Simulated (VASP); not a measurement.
Wanted: the native input for a VASP 6.6.1 run.

* Task: relaxation of cell and atoms
* Functional: PBE
* Potentials or basis: VASP PAW PBE potentials, release 64 (Ta_pv, N)
* Cutoff: 600 eV
* k mesh: 4 × 4 × 6
* Occupations: gaussian, width 0.1 eV
* Spin: no spin polarisation
* Dipole correction: no
* Further INCAR settings: ALGO = Normal; EDIFF = 1e-06; IBRION = 2; EDIFFG = -0.04; NSW = 90; ISIF = 3

The structure of TaN lies in POSCAR:

```
TaN
1.0
    2.6582266300     -4.4479557200      0.0000000000
    2.6582266300      4.4479557200      0.0000000000
    0.0000000000      0.0000000000      2.8685001300
Ta N
3 3
Direct
    0.0000000000      0.0000000000      0.0000000000
    0.7089308000      0.2910692000      0.5000000000
    0.2910692000      0.7089308000      0.5000000000
    0.5000000000      0.5000000000      0.0000000000
    0.0000000000      0.5000000000      0.0000000000
    0.5000000000      0.0000000000      0.0000000000
```

These files were run (other wordings do the same):

INCAR

```
ALGO = Normal
EDIFF = 1E-6
EDIFFG = -0.04
ENCUT = 600
GGA = PE
IBRION = 2
ISIF = 3
ISMEAR = 0
LASPH = T
LCHARG = F
LREAL = F
LWAVE = F
NELM = 80
NSW = 90
PREC = Accurate
SIGMA = 0.1
```

KPOINTS

```
k-points
0
Gamma
  4 4 6
```

Potentials or basis: VASP PAW PBE potentials, release 64 (Ta_pv, N).

The run is started by

```console
$ cat potpaw_PBE.64/Ta_pv/POTCAR potpaw_PBE.64/N/POTCAR > POTCAR
$ mpirun -np 1 vasp_std > vasp.out
```

Results of the run:

The relaxed volume is 11.73 Å³/atom and the relaxed cell is a = 5.276 Å, b = 5.276 Å, c = 2.917 Å, α = 90.00°, β = 90.00°, γ = 119.90°. The space group after relaxing (to 0.1 Å) is P6/mmm (No. 191) and the energy gained by relaxing is 586.7 meV/atom. The ionic steps are 13, the pressure after relaxing is 0.2 GPa and the largest force after relaxing is 0.008 eV/Å. The band gap on the k mesh is zero (bands 24 and 25 overlap by 2.00 eV).

Caveat: the k points lie up to 0.36 Å⁻¹ apart in the final cell, too coarse for converged energies and pressures of a metal; spin-orbit coupling is left out, which moves the levels of the heavy elements.

Wall time 21 min on 1 thread of Intel Xeon 8259CL, on a shared host, peak memory 0.21 GiB.
